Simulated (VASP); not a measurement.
# WSe2 in VASP: single point with HSE06

Aim: the single point of WSe2 with HSE06.

All numbers are computed with VASP 6.6.1; they aren't measurements. Logs are shortened: lines on timing, memory, paths and dates and some standing lists are left out, and cuts for length are marked.

### Step 1. The cell of the first run

The cell holds a slab with vacuum, 3 atoms: a = 3.286 Å, b = 3.286 Å, c = 31.238 Å, α = 90.00°, β = 90.00°, γ = 120.00°.

### Step 2. Single point, HSE06

POSCAR

```
WSe2
1.0
    3.2863482767      0.0000000000      0.0000000000
   -1.6431741383      2.8460610933      0.0000000000
    0.0000000000      0.0000000000     31.2377754424
W Se
1 2
Direct
    0.3333333333      0.6666666667      0.2881127056
    0.6666666667      0.3333333333      0.3412943964
    0.6666666667      0.3333333333      0.2349310148
```

INCAR.step1

```
SYSTEM = WSe2
  PREC = Accurate
  ENCUT = 520
  EDIFF = 1E-5
  ISMEAR = -1
  SIGMA = 0.02
  LREAL = .False.
  LASPH = .True.
  NELM = 80
  ALGO = Normal
  ISIF = 2
  LWAVE = .True.
  LDIPOL = .True.
  IDIPOL = 3
  DIPOL = 0.5 0.5 0.288
  GGA = PE
  NBANDS = 20
```

INCAR.step2

```
SYSTEM = WSe2
  PREC = Accurate
  ENCUT = 520
  EDIFF = 1E-7
  ISMEAR = -1
  SIGMA = 0.02
  LREAL = .False.
  LASPH = .True.
  NELM = 80
  ALGO = Normal
  ISIF = 2
  LWAVE = .False.
  LCHARG = .True.
  LDIPOL = .True.
  IDIPOL = 3
  DIPOL = 0.5 0.5 0.288
  GGA = PE
  LHFCALC = .True.
  HFSCREEN = 0.2079
  PRECFOCK = Normal
  LELF = .True.
  LVHAR = .True.
  LVACPOTAV = .True.
  ISTART = 1
  NBANDS = 20
```

KPOINTS

```
regular mesh
0
Gamma
  6 6 1
  0 0 0
```

Potentials or basis: VASP PAW PBE potentials, release 64 (W_sv, Se).

Command:

```bash
cat potpaw_PBE.64/W_sv/POTCAR potpaw_PBE.64/Se/POTCAR > POTCAR
cp INCAR.step1 INCAR
mpirun -np 1 vasp_std > vasp.out
cp INCAR.step2 INCAR
mpirun -np 1 vasp_std > vasp.out
```

OUTCAR:

```text
SYSTEM = WSe2
   PREC = Accurate
   ENCUT = 520
   EDIFF = 1E-7
   ISMEAR = -1
   LREAL = .False.
   LASPH = .True.
   NELM = 80
   ISIF = 2
   GGA = PE
   LHFCALC = .True.
   HFSCREEN = 0.2079
   PRECFOCK = Normal
   ISTART = 1

 ion  position               nearest neighbor table
   1  0.333  0.667  0.288-   2 2.52   3 2.52   2 2.52   3 2.52   2 2.52   3 2.52
   2  0.667  0.333  0.341-   1 2.52   1 2.52   1 2.52
   3  0.667  0.333  0.235-   1 2.52   1 2.52   1 2.52

  LATTYP: Found a hexagonal cell.
 ALAT       =     3.2863482767
 C/A-ratio  =     9.5053149613

  Lattice vectors:

 A1 = (   3.2863482767,   0.0000000000,   0.0000000000)
 A2 = (  -1.6431741383,   2.8460610933,   0.0000000000)
 A3 = (   0.0000000000,   0.0000000000,  31.2377754424)

Analysis of symmetry for initial positions (statically):
=====================================================================
 Subroutine PRICEL returns:
 Original cell was already a primitive cell.

 Routine SETGRP: Setting up the symmetry group for a
 hexagonal supercell.

 Subroutine GETGRP returns: Found 12 space group operations
 (whereof  6 operations were pure point group operations)
 out of a pool of 24 trial point group operations.

The static configuration has the point symmetry C_3v.
 The point group associated with its full space group is D_3h.

Analysis of symmetry for dynamics (positions and initial velocities):
=====================================================================
 Subroutine PRICEL returns:
 Original cell was already a primitive cell.

 Routine SETGRP: Setting up the symmetry group for a
 hexagonal supercell.

 Subroutine GETGRP returns: Found 12 space group operations
 (whereof  6 operations were pure point group operations)
 out of a pool of 24 trial point group operations.

The dynamic configuration has the point symmetry C_3v.
 The point group associated with its full space group is D_3h.

 Subroutine INISYM returns: Found 12 space group operations
 (whereof  6 operations are pure point group operations),
 and found     1 'primitive' translations

----------------------------------------------------------------------------------------

                                     Primitive cell

  volume of cell :     292.1715

  direct lattice vectors                    reciprocal lattice vectors
     3.286348277  0.000000000  0.000000000     0.304289112  0.175681401  0.000000000
    -1.643174138  2.846061093  0.000000000     0.000000000  0.351362802  0.000000000
     0.000000000  0.000000000 31.237775442     0.000000000  0.000000000  0.032012523

[... 78 lines left out ...]
   NELECT =      26.0000    total number of electrons
   NUPDOWN=      -1.0000    fix difference up-down
   EMIN   =  10.00;   EMAX   =-10.00  energy-range for DOS
   EFERMI =   0.00;   METHOD = LEGACY
   ISMEAR =    -1;   SIGMA  =   0.02  broadening in eV -4-tet -1-fermi 0-gaus
   EFERMI_NEDOS =   21; number of points for ismear=-14 and -15
   IALGO  =     38    algorithm
   IMIX   =      1    mixing-type and parameters
     AMIX     =   0.40;   BMIX     =  1.00
     AMIX_MAG =   1.60;   BMIX_MAG =  1.00
  volume/ion in A,a.u.               =      97.39       657.22
  Fermi-wavevector in a.u.,A,eV,Ry     =   0.730892  1.381186  7.268278  0.534203
  Thomas-Fermi vector in A             =   1.822974
   LORBIT       =      0    0 simple, 1 ext, 2 COOP (PROOUT), +10 PAW based schemes
   GGA     = PE    functional components
   LHFCALC =     T    Hartree Fock is set to
   PRECFOCK=normal    Normal, Fast or Accurate (Low or Medium for compatibility)
   ENCUT4O =  -1.0   cutoff for four orbital integrals eV
   NKREDX  =     1    reduce k-point grid by
   NKREDY  =     1    reduce k-point grid by
   NKREDZ  =     1    reduce k-point grid by
   AEXX    =    0.2500 exact exchange contribution
   HFSCREEN=    0.2079 screening length (either q_TF or 0.3 A-1)
   HFSCREENC=   0.2079 screening length for correlation (either q_TF or 0.3 A-1)
   ENCUTFOCK=  -1.0 apply spherical cutoff to Coloumb kernel
   IVDW    =     0    specifies the selected vdW correction
   LEPSILON=     F    determine dielectric tensor
   LRPA    =     F    only Hartree local field effects (RPA)
 non-spin polarized calculation
  energy-cutoff  :      520.00
  volume of cell :      292.17
 maximum number of plane-waves:      7950
  NGX = 20; NGY = 20; NGZ =180

 number of electron      25.9999996 magnetization

 dipolmoment           0.000000      0.000000     -0.000003 electrons x Angstroem

 Free energy of the ion-electron system (eV)
  ---------------------------------------------------
  ext. energy  EPLUGINS =         0.00000000
  ---------------------------------------------------
  free energy    TOTEN  =       -25.78655849 eV

  energy without entropy =      -25.78655849  energy(sigma->0) =      -25.78655849

 E-fermi :  -2.7522     XC(G=0):  -2.1269

 val. band max:       -3.1859916395   @ k =   0.3333   0.3333   0.0000
 cond. band min:      -1.1042843641   @ k =   0.3333   0.3333   0.0000
 fundamental gap:      2.0817072755
 Fermi energy:        -2.7521925211

 k-point     1 :       0.0000    0.0000    0.0000
  band No.  band energies     occupation
      1     -81.2389      2.00000
      2     -44.0345      2.00000
      3     -43.8693      2.00000
      4     -43.8693      2.00000
      5     -19.6010      2.00000
      6     -18.1293      2.00000
[... 150 lines left out ...]
     19       4.0607      0.00000
     20       6.2683      0.00000

------------------------ aborting loop because EDIFF is reached ----------------------------------------

  FORCE on cell =-STRESS in cart. coord.  units (eV):
  Direction    XX          YY          ZZ          XY          YZ          ZX
  --------------------------------------------------------------------------------------
  -------------------------------------------------------------------------------------
  Total       -0.0893789     -0.0893789     -0.1202107     -0.0000000      0.0000000      0.0000000
  in kB       -0.4901258     -0.4901258     -0.6591980     -0.0000000      0.0000000      0.0000000
  external PRESSURE =      -0.5464832 kB  Pullay stress =       0.0000000 kB

 VOLUME and BASIS-vectors are now :
 -----------------------------------------------------------------------------
  energy-cutoff  :      520.00
  volume of cell :      292.17
      direct lattice vectors                 reciprocal lattice vectors
     3.286348277  0.000000000  0.000000000     0.304289112  0.175681401  0.000000000
    -1.643174138  2.846061093  0.000000000     0.000000000  0.351362802  0.000000000
     0.000000000  0.000000000 31.237775442     0.000000000  0.000000000  0.032012523

 POSITION                                       TOTAL-FORCE (eV/Angst)
 -----------------------------------------------------------------------------------
     -0.00000      1.89737      9.00000         0.000000     -0.000000      0.000000
      1.64317      0.94869     10.66128         0.000000      0.000000     -0.031853
      1.64317      0.94869      7.33872        -0.000000      0.000000      0.031853
 -----------------------------------------------------------------------------------
    total drift:                                0.000000     -0.000000      0.000011

  FREE ENERGIE OF THE ION-ELECTRON SYSTEM (eV)
  ---------------------------------------------------
  free  energy   TOTEN  =       -25.7865584918 eV

  energy  without entropy=      -25.7865584918  energy(sigma->0) =      -25.78655849

 vacuum level on the upper side and lower side of the slab         2.301         2.301
```

Run time: 47 min. Hardware: 1 thread of Intel Xeon Platinum 8375C at 2.90GHz (Ice Lake), shared host; peak memory 0.56 GiB.

What came out:

```yaml
Free_energy: -25.7866 eV
Largest_force: 0.032 eV/Å
Band_gap_on_the_k_mesh: 2.08 eV
```

Forces on the atoms (eV/Å):
```
W    0.000  0.000  0.000
Se   0.000  0.000 -0.032
Se   0.000  0.000  0.032
```

Caveat: the PAW data sets were made with another functional, which shifts forces and pressure a little; spin-orbit coupling is left out, which moves the levels of the heavy elements.
